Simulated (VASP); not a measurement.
# GaSb in VASP: notebook

Runs on GaSb. Level: PBE+D3(BJ). Tasks: relaxation of the atoms.

Everything below comes from runs of VASP 6.6.1. Logs are shortened: lines on timing, memory, paths and dates and some standing lists are left out, and cuts for length are marked.

### 1 The cell of the first run

The cell holds a slab with vacuum, 4 atoms: a = 4.349 Å, b = 4.349 Å, c = 18.910 Å, α = 90.00°, β = 90.00°, γ = 120.00°.

### 2 Relaxation of the atoms, PBE+D3(BJ) (layers slid over each other)

Contents of INCAR:

```
PREC = Accurate ; ENCUT = 450
EDIFF = 1E-7 ; ISMEAR = 0
SIGMA = 0.05 ; LREAL = False
LASPH = True ; NELM = 120
ALGO = Normal ; ISIF = 2
LWAVE = False ; LCHARG = False
LDIPOL = True ; IDIPOL = 3
DIPOL = 0.5 0.5 0.358 ; GGA = PE
IVDW = 12 ; IBRION = 2
NSW = 40 ; EDIFFG = -0.003
GGA_COMPAT = False ; NELMIN = 4
NELMDL = -8
```

Contents of KPOINTS:

```
regular mesh
0
Gamma
  6 6 1
```

Contents of POSCAR:

```
GaSb
1.0
    4.3491655207      0.0000000000      0.0000000000
   -2.1745827604      3.7664878262      0.0000000000
    0.0000000000      0.0000000000     18.9102906451
Ga Sb
2 2
Selective dynamics
Direct
    0.3333333333      0.6666666667      0.2847523940  F F T
    0.6666666667      1.2222222222      0.4740108399  F F T
    0.6666666667      0.3333333333      0.2379656709  F F F
    0.3333333333      1.5555555556      0.4344145428  F F T
```

Potentials or basis: VASP PAW PBE potentials, release 64 (Ga_d, Sb).

Run with:

```bash
cat potpaw_PBE.64/Ga_d/POTCAR potpaw_PBE.64/Sb/POTCAR > POTCAR
mpirun -np 1 vasp_std > vasp.out
```

OUTCAR:

```text
PREC = Accurate
   ENCUT = 450
   EDIFF = 1E-7
   ISMEAR = 0
   LREAL = False
   LASPH = True
   NELM = 120
   ISIF = 2
   GGA = PE
   IVDW = 12
   IBRION = 2
   NSW = 40
   EDIFFG = -0.003
   NELMIN = 4
   NELMDL = -8
 IVDW          = 12

 ion  position               nearest neighbor table
   1  0.333  0.667  0.285-   3 2.66   3 2.66   3 2.66   4 2.87
   2  0.667  0.222  0.474-   4 2.62   4 2.62   4 2.62
   3  0.667  0.333  0.238-   1 2.66   1 2.66   1 2.66
   4  0.333  0.556  0.434-   2 2.62   2 2.62   2 2.62   1 2.87

  LATTYP: Found a hexagonal cell.
 ALAT       =     4.3491655207
 C/A-ratio  =     4.3480273526

  Lattice vectors:

 A1 = (   4.3491655207,   0.0000000000,   0.0000000000)
 A2 = (  -2.1745827604,   3.7664878262,   0.0000000000)
 A3 = (   0.0000000000,   0.0000000000,  18.9102906451)

Analysis of symmetry for initial positions (statically):
=====================================================================
 Subroutine PRICEL returns:
 Original cell was already a primitive cell.

 Routine SETGRP: Setting up the symmetry group for a
 hexagonal supercell.

 Subroutine GETGRP returns: Found  1 space group operations
 (whereof  1 operations were pure point group operations)
 out of a pool of 24 trial point group operations.

The static configuration has the point symmetry C_1 .

Analysis of symmetry for dynamics (positions and initial velocities):
=====================================================================
 Subroutine PRICEL returns:
 Original cell was already a primitive cell.

 Routine SETGRP: Setting up the symmetry group for a
 hexagonal supercell.

 Subroutine GETGRP returns: Found  1 space group operations
 (whereof  1 operations were pure point group operations)
 out of a pool of 24 trial point group operations.

The dynamic configuration has the point symmetry C_1 .

Analysis of constrained symmetry for selective dynamics:
=====================================================================
 Subroutine PRICEL returns:
 Original cell was already a primitive cell.

 Routine SETGRP: Setting up the symmetry group for a
 hexagonal supercell.

 Subroutine GETGRP returns: Found  1 space group operations
 (whereof  1 operations were pure point group operations)
 out of a pool of 24 trial point group operations.

The constrained configuration has the point symmetry C_1 .

 Subroutine INISYM returns: Found  1 space group operations
 (whereof  1 operations are pure point group operations),
 and found     1 'primitive' translations

----------------------------------------------------------------------------------------

                                     Primitive cell

  volume of cell :     309.7710

  direct lattice vectors                    reciprocal lattice vectors
     4.349165521  0.000000000  0.000000000     0.229929166  0.132749666  0.000000000
    -2.174582760  3.766487826  0.000000000     0.000000000  0.265499332  0.000000000
     0.000000000  0.000000000 18.910290645     0.000000000  0.000000000  0.052881260

  length of vectors
     4.349165521  4.349165521 18.910290645     0.265499332  0.265499332  0.052881260

  position of ions in fractional coordinates (direct lattice)
     0.333333333  0.666666667  0.284752394
     0.666666667  0.222222222  0.474010840
     0.666666667  0.333333333  0.237965671
     0.333333333  0.555555556  0.434414543

  ion indices of the primitive-cell ions
   primitive index   ion index
                 1           1
                 2           2
                 3           3
                 4           4

----------------------------------------------------------------------------------------

 KPOINTS: regular mesh

Automatic generation of k-mesh.
 Grid dimensions read from file:
 generate k-points for:    6    6    1

 Generating k-lattice:

  Cartesian coordinates                     Fractional coordinates (reciprocal lattice)
     0.038321528  0.022124944  0.000000000     0.166666667 -0.000000000  0.000000000
     0.000000000  0.044249889  0.000000000     0.000000000  0.166666667  0.000000000
     0.000000000  0.000000000  0.052881260     0.000000000  0.000000000  1.000000000

  Length of vectors
     0.044249889  0.044249889  0.052881260

  Shift w.r.t. Gamma in fractional coordinates (k-lattice)
     0.000000000  0.000000000  0.000000000

 Subroutine IBZKPT returns following result:
 ===========================================

 Found     20 irreducible k-points:

 Following reciprocal coordinates:
            Coordinates               Weight
  0.000000  0.000000  0.000000      1.000000
  0.166667 -0.000000  0.000000      2.000000
  0.000000  0.166667  0.000000      2.000000
 -0.166667  0.166667  0.000000      2.000000
  0.333333 -0.000000  0.000000      2.000000
  0.000000  0.333333  0.000000      2.000000
[... 12 lines left out ...]
  0.500000 -0.166667  0.000000      2.000000
  0.333333  0.333333  0.000000      2.000000
   k-points           NKPTS =     20   k-points in BZ     NKDIM =     20   number of bands    NBANDS=     22
   number of dos      NEDOS =    301   number of ions     NIONS =      4
   total plane-waves  NPLWV = 126000
   dimension x,y,z NGX =    30 NGY =   30 NGZ =  140
   dimension x,y,z NGXF=    60 NGYF=   60 NGZF=  280
   ions per type =               2   2
   NGX,Y,Z   is equivalent  to a cutoff of  11.47, 11.47, 12.31 a.u.
   NGXF,Y,Z  is equivalent  to a cutoff of  22.93, 22.93, 24.62 a.u.
 SYSTEM =  unknown system
   PREC   = accura    normal or accurate (medium, high low for compatibility)
   ISTART =      0    job   : 0-new  1-cont  2-samecut
   ICHARG =      2    charge: 1-file 2-atom 10-const
   ISPIN  =      1    spin polarized calculation?
   LNONCOLLINEAR =      F non collinear calculations
   LSORBIT =      F    spin-orbit coupling
   LASPH  =      T    aspherical Exc in radial PAW
   ENCUT  =  450.0 eV  33.07 Ry    5.75 a.u.   7.52  7.52 32.71*2*pi/ulx,y,z
   NELM   =    120;   NELMIN=  4; NELMDL= -8     # of ELM steps
   EDIFF  = 0.1E-06   stopping-criterion for ELM
   LREAL  =      F    real-space projection
   EDIFFG = -.3E-02   stopping-criterion for IOM
   NSW    =     40    number of steps for IOM
   IBRION =      2    ionic relax: 0-MD 1-quasi-New 2-CG
   NFREE  =      1    steps in history (QN), initial steepest desc. (CG)
   ISIF   =      2    stress and relaxation
   ISYM   =      2    0-nonsym 1-usesym 2-fastsym
   POTIM  = 0.5000    time-step for ionic-motion
   TEBEG  =    0.0;   TEEND  =   0.0 temperature during run
   PSTRESS=    0.0 pullay stress
   NELECT =      36.0000    total number of electrons
   NUPDOWN=      -1.0000    fix difference up-down
   EMIN   =  10.00;   EMAX   =-10.00  energy-range for DOS
   EFERMI =   0.00;   METHOD = LEGACY
   ISMEAR =     0;   SIGMA  =   0.05  broadening in eV -4-tet -1-fermi 0-gaus
   EFERMI_NEDOS =   21; number of points for ismear=-14 and -15
   IALGO  =     38    algorithm
   IMIX   =      4    mixing-type and parameters
     AMIX     =   0.40;   BMIX     =  1.00
     AMIX_MAG =   1.60;   BMIX_MAG =  1.00
  volume/ion in A,a.u.               =      77.44       522.61
  Fermi-wavevector in a.u.,A,eV,Ry     =   0.798906  1.509713  8.683919  0.638250
  Thomas-Fermi vector in A             =   1.905907
   LORBIT       =      0    0 simple, 1 ext, 2 COOP (PROOUT), +10 PAW based schemes
   GGA     = PE    functional components
   LHFCALC =     F    Hartree Fock is set to
   AEXX    =    0.0000 exact exchange contribution
   IVDW    =    12    specifies the selected vdW correction
   LEPSILON=     F    determine dielectric tensor
   LRPA    =     F    only Hartree local field effects (RPA)
 conjugate gradient relaxation of ions
 non-spin polarized calculation
 Gauss-broadening in eV      SIGMA  =   0.05
  energy-cutoff  :      450.00
  volume of cell :      309.77
 maximum number of plane-waves:      6743
   NGX = 15   NGY = 15   NGZ = 65

--------------------------------------- Ionic step        1  -------------------------------------------

 number of electron      36.0000007 magnetization

 Free energy of the ion-electron system (eV)
  ---------------------------------------------------
  ext. energy  EPLUGINS =         0.00000000
  ---------------------------------------------------
  free energy    TOTEN  =       -13.34636391 eV

  energy without entropy =      -13.34467427  energy(sigma->0) =      -13.34551909

------------------------ aborting loop because EDIFF is reached ----------------------------------------

 Edisp (eV)   -0.87612

 E8    (eV) :    -0.4276

  FORCE on cell =-STRESS in cart. coord.  units (eV):
  Direction    XX          YY          ZZ          XY          YZ          ZX
  --------------------------------------------------------------------------------------
  -------------------------------------------------------------------------------------
  Total      -0.09845    -0.55253    -0.39517    -0.13997     0.05230    -0.03678
  in kB      -0.50917    -2.85774    -2.04386    -0.72396     0.27050    -0.19025
  external pressure =       -1.80 kB  Pullay stress =        0.00 kB
[... 103 lines left out ...]
  FREE ENERGIE OF THE ION-ELECTRON SYSTEM (eV)
  ---------------------------------------------------
  free  energy   TOTEN  =       -14.2243282785 eV

  energy  without entropy=      -14.2228357363  energy(sigma->0) =      -14.22358201

[... ionic steps 4 to 11 ...]

--------------------------------------- Ionic step       12  -------------------------------------------

 number of electron      36.0000002 magnetization

------------------------ aborting loop because EDIFF is reached ----------------------------------------

 Edisp (eV)   -0.88484

 E8    (eV) :    -0.4323
[... 73 lines left out ...]
  energy  without entropy=      -14.2240794849  energy(sigma->0) =      -14.22487588

--------------------------------------- Ionic step       14  -------------------------------------------

 number of electron      36.0000001 magnetization

 dipolmoment           0.000000      0.000000     -0.125679 electrons x Angstroem

 Free energy of the ion-electron system (eV)
  ---------------------------------------------------
  ext. energy  EPLUGINS =         0.00000000
  ---------------------------------------------------
  free energy    TOTEN  =       -13.34089723 eV

  energy without entropy =      -13.33930064  energy(sigma->0) =      -13.34009893

 E-fermi :  -0.9798     XC(G=0):  -4.1021

 val. band max:       -0.9954787587   @ k =   0.0000   0.0000   0.0000
 cond. band min:      -0.9576747044   @ k =   0.5000  -0.0000   0.0000
 fundamental gap:      0.0378040543
 Fermi energy:        -0.9797835548

 k-point     1 :       0.0000    0.0000    0.0000
  band No.  band energies     occupation
      1     -16.4509      2.00000
      2     -16.4037      2.00000
      3     -16.4034      2.00000
      4     -16.3445      2.00000
      5     -16.3389      2.00000
      6     -15.6636      2.00000
[... 489 lines left out ...]
     21       2.2818      0.00000
     22       3.7468      0.00000

------------------------ aborting loop because EDIFF is reached ----------------------------------------

 vacuum level on the upper side and lower side of the slab       (xc-potential included)        -0.759         0.592

 Edisp (eV)   -0.88478

 E8    (eV) :    -0.4323

  FORCE on cell =-STRESS in cart. coord.  units (eV):
  Direction    XX          YY          ZZ          XY          YZ          ZX
  --------------------------------------------------------------------------------------
  -------------------------------------------------------------------------------------
  Total       0.00899    -0.44287    -0.04072    -0.13823    -0.02315    -0.01031
  in kB       0.04648    -2.29059    -0.21060    -0.71494    -0.11975    -0.05333
  external pressure =       -0.82 kB  Pullay stress =        0.00 kB
[... 19 lines left out ...]
  FREE ENERGIE OF THE ION-ELECTRON SYSTEM (eV)
  ---------------------------------------------------
  free  energy   TOTEN  =       -14.2256723058 eV

  energy  without entropy=      -14.2240757127  energy(sigma->0) =      -14.22487401

 reached required accuracy - stopping structural energy minimisation

 vacuum level on the upper side and lower side of the slab         2.623         4.014
```

Wall time 29 min (1 thread of Intel Xeon 8259CL, shared host); peak memory 0.43 GiB.

What came out:

```
Free energy                : -14.2257 eV
Energy gained by relaxing  : 0.8 meV/atom
Ionic steps                : 14
Band gap on the k mesh     : zero (bands 18 and 19 overlap by 0.22 eV)
Dispersion energy per atom : -0.221 eV
```

The path:
| step | energy change (eV) | largest force on free atoms (eV/Å) | pressure (GPa) |
| --- | --- | --- | --- |
| 1 | 0.0000 | 0.1066 | -0.18 |
| 2 | -0.0007 | 0.0866 | -0.18 |
| 3 | -0.0018 | 0.0305 | -0.20 |
| 4 | -0.0019 | 0.0337 | -0.20 |
| 5 | -0.0020 | 0.0312 | -0.20 |
| 6 | -0.0023 | 0.0241 | -0.18 |
| 7 | -0.0028 | 0.0196 | -0.15 |
| 8 | -0.0031 | 0.0253 | -0.08 |
| 9 | -0.0031 | 0.0136 | -0.08 |
| 10 | -0.0032 | 0.0082 | -0.08 |
| 11 | -0.0032 | 0.0081 | -0.08 |
| 12 | -0.0032 | 0.0090 | -0.08 |
| 13 | -0.0032 | 0.0031 | -0.08 |
| 14 | -0.0032 | 0.0022 | -0.08 |

Final structure:
```
Ga Sb
1.0
     4.34917    0.00000    0.00000
    -2.17458    3.76649    0.00000
     0.00000    0.00000   18.91029
Ga Sb
2 2
Direct
  0.33333 0.66667 0.28430
  0.66667 0.22222 0.47079
  0.66667 0.33333 0.23797
  0.33333 0.55556 0.43104
```

Levels at points of the mesh, in eV from the Fermi level:
| k point | band 14 | band 15 | band 16 | band 17 | band 18 | band 19 | band 20 | band 21 | band 22 |
| --- | --- | --- | --- | --- | --- | --- | --- | --- | --- |
| (0.00, 0.00, 0.00) | -1.99 | -1.07 | -1.06 | -0.02 | 0.05 | 0.19 | 0.96 | 1.85 | 3.03 |
| (0.50, 0.00, 0.00) | -5.81 | -2.57 | -2.36 | -1.27 | -0.59 | 0.02 | 1.28 | 1.72 | 3.16 |
| (0.00, 0.50, 0.00) | -5.73 | -2.60 | -2.39 | -1.25 | -0.43 | -0.17 | 1.28 | 1.84 | 3.03 |
| (0.50, 0.50, 0.00) | -5.88 | -2.46 | -2.37 | -1.25 | -0.86 | 0.25 | 1.21 | 1.76 | 3.10 |

Caveat: the cell differs from its parent crystal (layers slid over each other); spin-orbit coupling is left out, which moves the levels of the heavy elements.

### 3 Relaxation of the atoms, PBE+D3(BJ) (layers slid over each other)

Contents of INCAR:

```
SYSTEM = GaSb
PREC = Accurate
ENCUT = 450
EDIFF = 1E-7
ISMEAR = 0
SIGMA = 0.05
LREAL = .False.
LASPH = .True.
NELM = 120
ALGO = Normal
ISIF = 2
LWAVE = .False.
LCHARG = .False.
LDIPOL = .True.
IDIPOL = 3
DIPOL = 0.5 0.5 0.349
GGA = PE
IVDW = 12
IBRION = 2
NSW = 40
EDIFFG = -0.003
GGA_COMPAT = .False.
NELMIN = 4
NELMDL = -8
```

Contents of KPOINTS:

```
Automatic mesh
0
Gamma
  6 6 1
  0 0 0
```

Contents of POSCAR:

```
GaSb
1.0
    4.3491655207      0.0000000000      0.0000000000
   -2.1745827604      3.7664878262      0.0000000000
    0.0000000000      0.0000000000     18.9102906451
Ga Sb
2 2
Selective dynamics
Direct
    0.3333333333      0.6666666667      0.2851217037  F F T
    1.3333333333      0.5555555556      0.4588618925  F F T
    0.6666666667      0.3333333333      0.2379656709  F F F
    1.0000000000      0.8888888889      0.4131089008  F F T
```

Potentials or basis: VASP PAW PBE potentials, release 64 (Ga_d, Sb).

Run with:

```bash
cat potpaw_PBE.64/Ga_d/POTCAR potpaw_PBE.64/Sb/POTCAR > POTCAR
mpirun -np 1 vasp_std > vasp.out
```

Wall time 30 min (1 thread of Intel Xeon 8259CL, shared host); peak memory 0.43 GiB.

The run converged. Its results:

```yaml
Free_energy: -14.1990 eV
Energy_gained_by_relaxing: 1.0 meV/atom
Ionic_steps: 13
Band_gap_on_the_k_mesh: zero (bands 18 and 19 overlap by 0.20 eV)
Dispersion_energy_per_atom: -0.231 eV
```

Step by step:
```tsv
step	energy change (eV)	largest force on free atoms (eV/Å)	pressure (GPa)
1	0.0000	0.0937	-0.28
2	-0.0005	0.0867	-0.29
3	-0.0017	0.0654	-0.33
4	-0.0031	0.0293	-0.39
5	-0.0032	0.0384	-0.42
6	-0.0034	0.0264	-0.42
7	-0.0035	0.0185	-0.42
8	-0.0035	0.0373	-0.43
9	-0.0035	0.0289	-0.43
10	-0.0037	0.0209	-0.43
11	-0.0038	0.0122	-0.44
12	-0.0039	0.0043	-0.46
13	-0.0039	0.0009	-0.46
```

Final structure:
```xyz
4
Lattice="4.3492 0.0000 0.0000 -2.1746 3.7665 0.0000 0.0000 0.0000 18.9103" Properties=species:S:1:pos:R:3 pbc="T T T"
Ga    0.0000    2.5110    5.4528
Ga    0.2416    2.0925    8.7277
Sb    2.1746    1.2555    4.5000
Sb   -1.9330    3.3480    7.8422
```

Levels at points of the mesh, in eV from the Fermi level:
```csv
k point,band 16,band 17,band 18,band 19,band 20,band 21
"(0.00, 0.00, 0.00)",-0.36,0.04,0.15,0.66,1.13,2.30
"(0.50, 0.00, 0.00)",-1.56,-1.39,-1.04,0.68,1.18,2.17
"(0.00, 0.50, 0.00)",-1.66,-1.16,-0.96,0.48,0.97,2.26
"(0.50, 0.50, 0.00)",-1.86,-1.13,-0.99,0.45,1.46,2.24
```

Caveat: the cell differs from its parent crystal (layers slid over each other); spin-orbit coupling is left out, which moves the levels of the heavy elements.

[end of part 1 of 2]
